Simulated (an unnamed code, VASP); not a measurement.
Two plane-wave programs on Ga2Sb

The input INCAR:

```
PREC = Accurate
ENCUT = 600
EDIFF = 1E-6
ISMEAR = 0
SIGMA = 0.1
LREAL = F
LASPH = T
NELM = 80
ALGO = Fast
ISIF = 3
LWAVE = F
LCHARG = F
GGA = PE
IBRION = 2
NSW = 90
EDIFFG = -0.04
```

Contents of KPOINTS:

```
regular mesh
0
Gamma
  4 4 4
```

Contents of POSCAR:

```
Ga2Sb
1.0
    7.0642510737      0.0000000000      0.0000000000
    0.0000000000      3.8572554616      2.8732750257
    0.0000000000     -3.8572554616      2.8732750257
Ga Sb
4 2
Direct
    0.1250000000      0.7178272823      0.0000000000
    0.3750000000      0.7178272823      0.0000000000
    0.6250000000      0.0000000000      0.7178272823
    0.8750000000      0.0000000000      0.7178272823
    0.2500000000      0.3447542447      0.0947542447
    0.7500000000      0.0947542447      0.3447542447
```

Input for the unnamed code:

```yaml
crystal:
  lattice:
    - [7.0642510737, 0.0, 0.0]
    - [0.0, 3.8572554616, 2.8732750257]
    - [0.0, -3.8572554616, 2.8732750257]
  atoms:
    - { symbol: Ga, position: [0.125, 0.7178272823, 0.0] }
    - { symbol: Ga, position: [0.375, 0.7178272823, 0.0] }
    - { symbol: Ga, position: [0.625, 0.0, 0.7178272823] }
    - { symbol: Ga, position: [0.875, 0.0, 0.7178272823] }
    - { symbol: Sb, position: [0.25, 0.3447542447, 0.0947542447] }
    - { symbol: Sb, position: [0.75, 0.0947542447, 0.3447542447] }
basis:
  ecutwfc: 420
kpoints:
  mp_grid: { grid: [4, 4, 4] }
hamiltonian:
  xc: pbe
scf:
  occupations: { method: gaussian, width: 0.1 }
  lower_state_search: "off"
output:
  forces: true
  stress: true
  eigenvalues: true
relax:
  adjacent_minimum: "off"
  f_tol: 0.04
  max_steps: 70
  cell: { stress_tol: 0.4 }
```

Alike in both runs: task relaxation of cell and atoms; functional PBE; k mesh 4 × 4 × 4; occupations gaussian, width 0.1 eV; no spin polarisation.

|  | VASP | unnamed code |
| --- | --- | --- |
| version | VASP 6.6.1 | unnamed code |
| potentials or method | VASP PAW PBE potentials, release 64 (Ga_d, Sb) | scalar-relativistic, plane waves, PAW |
| plane-wave cutoff (eV) | 600 | 420 |
| valence electrons in the cell | 62 | 82 |

VASP gave:

* gap on the k mesh at the Fermi level, each at its own relaxed structure (eV): none
* relaxed volume (Å³/atom): 24.89
* relaxed length of the cell vector where the two differ most in proportion (Å): 5.737

Problem. What did the unnamed code give for the same quantities?

Solution. gap on the k mesh at the Fermi level, each at its own relaxed structure (eV): none; relaxed volume (Å³/atom): 24.84; relaxed length of the cell vector where the two differ most in proportion (Å): 5.707.

A gap of «none» marks a metal or a gap that the smearing closes. VASP's potentials hold 62 valence electrons a cell and the unnamed code's 82, so a difference there can come from the potentials and not from the codes.

Neither program's run includes spin-orbit coupling.

Run times:

|  | unnamed code | VASP |
| --- | --- | --- |
| wall time | 6.4 min | not given |
| run on | 1 thread | 1 core |
| processor | Arm Neoverse V2 | AMD EPYC 9R45 (Zen 5) |
| launch command | `dft run input.yaml --threads 1 --pin off --max-ram 2560MiB --backend cpu --events-out ev --progress --plain --runs-dir out` | `mpirun -np 1 vasp_std > vasp.out` |

Each run was timed once on a shared host, so it is rough. The unnamed code's time covers its whole relaxation, of 25 steps. The unnamed code was a development build. These times show the scale of the cost.
